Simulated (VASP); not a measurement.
Tb, 2 atoms in the cell. Symmetry: P6_3/mmc, No. 194, hexagonal system. Conventional cell: a = 3.666 Å, b = 3.666 Å, c = 5.874 Å, α = 90.00°, β = 90.00°, γ = 120.00°. Tb (site symmetry -6m2) has 12 Tb at 3.62 to 3.67 Å within 4.8 Å. 

* Program: VASP 6.6.1
* Task: single point
* Functional: revPBE
* Potentials or basis: VASP PAW PBE potentials, release 64 (Tb)
* Cutoff: 600 eV
* k mesh: 5 × 5 × 3
* Occupations: fermi-dirac, width 0.1 eV
* Spin: collinear spin, ferromagnetic start
* Starting moments: [5.959, 5.959] μB
* Dipole correction: no
* Further INCAR settings: ALGO = Normal; EDIFF = 1e-06; NBANDS = 30

Potentials or basis: VASP PAW PBE potentials, release 64 (Tb).

The run is started by

```bash
$ cat potpaw_PBE.64/Tb/POTCAR > POTCAR
$ mpirun -np 1 vasp_std > vasp.out
```

Hardware: 1 thread of Intel Xeon 8481C, on a shared host.

Q: How long does it take, and how much memory?

A: Wall time 7.7 min on 1 thread of Intel Xeon 8481C, on a shared host, peak memory 0.26 GiB. Counts: scf iterations 50, k points 10.
